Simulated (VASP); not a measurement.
Write the native input for VASP 6.6.1 that does the following.

* Task: relaxation of the atoms
* Functional: r2SCAN
* Potentials or basis: VASP PAW PBE potentials, release 64 (Al, P)
* Cutoff: 500 eV
* k mesh: 10 × 10 × 10
* Occupations: fermi-dirac, width 0.02 eV
* Spin: no spin polarisation
* Dipole correction: no
* Further INCAR settings: ALGO = Normal; EDIFF = 1e-07; IBRION = 2; EDIFFG = -0.01; NSW = 50

AlP:

```
Al P
1.0
     0.00000    2.79285    2.79285
     2.79285    0.00000    2.79285
     2.79285    2.79285    0.00000
Al P
1 1
Cartesian
  0.0000 0.0000 0.0000
  1.3964 1.3964 1.3964
```

The input as run:

POSCAR

```
AlP
1.0
    0.0000000000      2.7928547900      2.7928547900
    2.7928547900      0.0000000000      2.7928547900
    2.7928547900      2.7928547900      0.0000000000
Al P
1 1
Direct
    0.0000000000      0.0000000000      0.0000000000
    0.2500000000      0.2500000000      0.2500000000
```

INCAR.step1

```
SYSTEM = AlP
ALGO     = Normal         ! electronic algorithm
EDIFF    = 1E-5           ! SCF threshold, eV
EDIFFG   = -0.01          ! ionic threshold
ENCUT    = 500            ! plane-wave cutoff, eV
GGA      = PE             ! functional
GGA_COMPAT= .FALSE.      
IBRION   = 2              ! ionic algorithm
ISMEAR   = -1             ! smearing method
LASPH    = .TRUE.         ! aspherical terms in the spheres
LCHARG   = .FALSE.        ! write CHGCAR
LREAL    = .FALSE.        ! projectors in reciprocal space
LWAVE    = .TRUE.         ! write WAVECAR
NELM     = 120            ! most SCF steps
NELMIN   = 4            
NSW      = 100            ! ionic steps
PREC     = Accurate       ! precision mode
SIGMA    = 0.02           ! smearing width, eV
```

INCAR.step2

```
SYSTEM = AlP
ALGO     = Normal         ! electronic algorithm
EDIFF    = 1E-7           ! SCF threshold, eV
EDIFFG   = -0.01          ! ionic threshold
ENCUT    = 500            ! plane-wave cutoff, eV
GGA_COMPAT= .FALSE.      
IBRION   = 2              ! ionic algorithm
ISIF     = 2              ! what is computed and relaxed
ISMEAR   = -1             ! smearing method
ISTART   = 1            
LASPH    = .TRUE.         ! aspherical terms in the spheres
LCHARG   = .FALSE.        ! write CHGCAR
LMIXTAU  = .TRUE.       
LREAL    = .FALSE.        ! projectors in reciprocal space
LWAVE    = .FALSE.        ! write WAVECAR
METAGGA  = R2SCAN         ! meta-GGA
NELM     = 120            ! most SCF steps
NELMIN   = 4            
NSW      = 50             ! ionic steps
PREC     = Accurate       ! precision mode
SIGMA    = 0.02           ! smearing width, eV
```

KPOINTS

```
k-points
0
G
  10 10 10
  0 0 0
```

Potentials or basis: VASP PAW PBE potentials, release 64 (Al, P).

Run with:

```bash
$ cat potpaw_PBE.64/Al/POTCAR potpaw_PBE.64/P/POTCAR > POTCAR
$ cp INCAR.step1 INCAR
$ mpirun -np 1 vasp_std > vasp.out
$ cp INCAR.step2 INCAR
$ mpirun -np 1 vasp_std > vasp.out
```

Results of the run:

| Item | Value |
| --- | --- |
| Pressure after relaxing | -4.9 GPa |
| Band gap on the k mesh | 2.03 eV (least direct gap 3.38 eV) |

Caveat: the relaxation stopped at its first step, so nothing moved; the PAW data sets were made with another functional, which shifts forces and pressure a little.

It took 52 s on 1 thread of Oxide Virtual Turin-like Processor, with other jobs on the host, peak memory 0.14 GiB.
